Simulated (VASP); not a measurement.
# Fe: relaxation of cell and atoms with revPBE

Crystal: Fe.

```
Fe
1.0
     2.55376    0.00000    0.00000
    -1.27688    2.21162    0.00000
     0.00000    0.00000    4.17029
Fe
2
Direct
  0.33333 0.66667 0.25000
  0.66667 0.33333 0.75000
```

This isn't the form of Fe at room conditions, which is bcc.

```
Program                : VASP 6.6.1
Task                   : relaxation of cell and atoms
Functional             : revPBE
Potentials or basis    : VASP PAW PBE potentials, release 64 (Fe)
Cutoff                 : 600 eV
k mesh                 : 14 × 14 × 8
Occupations            : fermi-dirac, width 0.1 eV
Spin                   : no spin polarisation
Dipole correction      : no
Further INCAR settings : ALGO = Normal; EDIFF = 1e-07; IBRION = 2; EDIFFG = -0.01; NSW = 80; ISIF = 3
```

- Relaxed volume: 10.34 Å³/atom
- Relaxed cell: a = 2.472 Å, b = 2.472 Å, c = 3.908 Å, α = 90.00°, β = 90.00°, γ = 120.00°
- Space group after relaxing (to 0.1 Å): P6_3/mmc (No. 194)
- Energy gained by relaxing: 139.7 meV/atom
- Ionic steps: 9
- Pressure after relaxing: 0.0 GPa
- Band gap on the k mesh: zero (bands 8 and 9 overlap by 1.79 eV)

Step by step:
```tsv
step	energy change (eV)	largest force (eV/Å)	pressure (GPa)	volume (Å³)
1	0.0000	0.0000	-25.81	23.55
2	0.2341	0.0000	62.76	17.65
3	-0.2746	0.0000	-0.76	20.75
4	-0.2750	0.0000	0.26	20.67
5	-0.2750	0.0000	0.99	20.62
6	-0.2792	0.0000	0.58	20.65
7	-0.2794	0.0000	0.63	20.65
8	-0.2793	0.0000	-0.75	20.75
9	-0.2794	0.0000	0.03	20.69
```

Final structure:
```cif
data_structure
_symmetry_space_group_name_H-M 'P 1'
_symmetry_Int_Tables_number 1
_cell_length_a 2.4724
_cell_length_b 2.4724
_cell_length_c 3.9084
_cell_angle_alpha 90.000
_cell_angle_beta 90.000
_cell_angle_gamma 120.000
_cell_volume 20.69
loop_
_atom_site_label
_atom_site_type_symbol
_atom_site_fract_x
_atom_site_fract_y
_atom_site_fract_z
_atom_site_occupancy
Fe1 Fe 0.33333 0.66667 0.25000 1
Fe2 Fe 0.66667 0.33333 0.75000 1
```

Levels at points of the mesh, in eV from the Fermi level:
```csv
k point,band 5,band 6,band 7,band 8,band 9,band 10,band 11,band 12
"(0.00, 0.00, 0.00)",-1.48,-1.15,-1.15,-0.82,-0.82,0.53,0.70,0.70
"(0.50, 0.00, 0.00)",-1.90,-1.48,-1.03,0.80,1.02,1.05,2.63,4.75
"(0.00, 0.00, 0.50)",-1.72,-1.72,-1.72,-1.72,0.32,0.32,0.32,0.32
"(0.50, 0.00, 0.50)",-0.63,-0.63,0.11,0.11,0.93,0.93,2.45,2.45
```

It took 110 s on 1 thread of Intel(R) Xeon(R) Platinum 8559C (Emerald Rapids), on a shared host, peak memory 0.17 GiB.

Caveat: the PAW data sets were made with another functional, which shifts forces and pressure a little; the run has no spin polarisation. Spin polarisation is off, so any magnetic state and its effect on volume and gap are missing.
